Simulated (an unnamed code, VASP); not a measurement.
**K in VASP and in the unnamed code**

```
K
1.0
     7.44111    0.00000    0.00000
    -3.72056    6.44419    0.00000
     0.00000    0.00000    4.61349
K
3
Direct
  0.00000 0.00000 0.00000
  0.33333 0.66667 0.50000
  0.66667 0.33333 0.50000
```

Alike in both runs: task relaxation of cell and atoms; functional PBE; k mesh 5 × 5 × 7; occupations fermi-dirac, width 0.1 eV; no spin polarisation.

|  | VASP | unnamed code |
| --- | --- | --- |
| version | VASP 6.6.1 | unnamed code |
| potentials or method | VASP PAW PBE potentials, release 64 (K_sv) | PAW with the unnamed code's default frozen-core files, scalar-relativistic |
| plane-wave cutoff (eV) | 600 | 420 |
| valence electrons in the cell | 27 | 27 |

VASP gave:

```
relaxed volume (Å³/atom)                                                      : 74.38
relaxed length of the cell vector where the two differ most in proportion (Å) : 4.504
```

Task: Estimate the unnamed code's values.

Result: Relaxed volume (Å³/atom): 74.35; relaxed length of the cell vector where the two differ most in proportion (Å): 4.497.

Run times:

|  | VASP | unnamed code |
| --- | --- | --- |
| wall time | not given | 11 s |
| run on | 1 core | 1 thread |
| processor | Intel Xeon 6975P-C (Granite Rapids) | Arm Neoverse V2 |
| launch command | `mpirun -np 1 vasp_std > vasp.out` | `dft run input.yaml --threads 1 --pin off --max-ram 3072MiB --backend cpu --events-out ev --progress --plain --runs-dir out` |

Each run was timed once on a shared host, so it is rough. The unnamed code's time covers its whole relaxation, of 4 steps. The unnamed code was a development build. These times show the scale of the cost.
